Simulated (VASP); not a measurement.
A run of VASP 6.6.1:

INCAR

```
ALGO = Normal
EDIFF = 1E-6
ENCUT = 520
GGA = PE
ISIF = 2
ISMEAR = 0
LASPH = T
LCHARG = F
LREAL = Auto
LWAVE = F
NBANDS = 34
NELM = 80
PREC = Accurate
SIGMA = 0.1
```

Contents of KPOINTS:

```
k-points
0
Gamma
  4 3 1
```

File POSCAR:

```
MgBe18
1.0
    4.5800000000      0.0000000000      0.0000000000
    3.4350000000      5.9495950000      0.0000000000
    0.0000000000      0.0000000000     16.5884300000
Be Mg
18 1
Direct
    0.0000000000      0.0000000000      0.0602829804
    0.5000000000      0.0000000000      0.0602829804
    0.0000000420      0.3333332773      0.0602829804
    0.5000000420      0.3333332773      0.0602829804
   -0.0000000420      0.6666667227      0.0602829804
    0.4999999580      0.6666667227      0.0602829804
   -0.1661229351      0.2252911333      0.1699120411
    0.3324672511      0.2168556011      0.1697021358
   -0.1614213884      0.5526587944      0.1714138710
    0.3262200849      0.5653315898      0.1690395655
   -0.1712374490      0.8897681271      0.1695906725
    0.3401356229      0.8884150938      0.1705221049
    0.0054263309     -0.0074534485      0.2756503780
    0.4992329745     -0.0002966588      0.2816191165
   -0.0012589750      0.3326483567      0.2820696715
    0.4803588383      0.3436933102      0.2699661149
   -0.0068706738      0.6696001997      0.2816188753
    0.5011127817      0.6625343406      0.2817259379
    0.7011694323      0.2053726346      0.3999752237
```

Potentials or basis: VASP PAW PBE potentials, release 64 (Be, Mg).

Command:

```bash
$ cat potpaw_PBE.64/Be/POTCAR potpaw_PBE.64/Mg/POTCAR > POTCAR
$ mpirun -np 1 vasp_std > vasp.out
```

Hardware: 1 thread of Intel Xeon 8259CL, with other jobs on the host.

Task: Estimate the wall time of this run.

Result: Run time: 5.9 min on 1 thread of Intel Xeon 8259CL, with other jobs on the host, peak memory 0.53 GiB. Counts: scf iterations 21, k points 7.
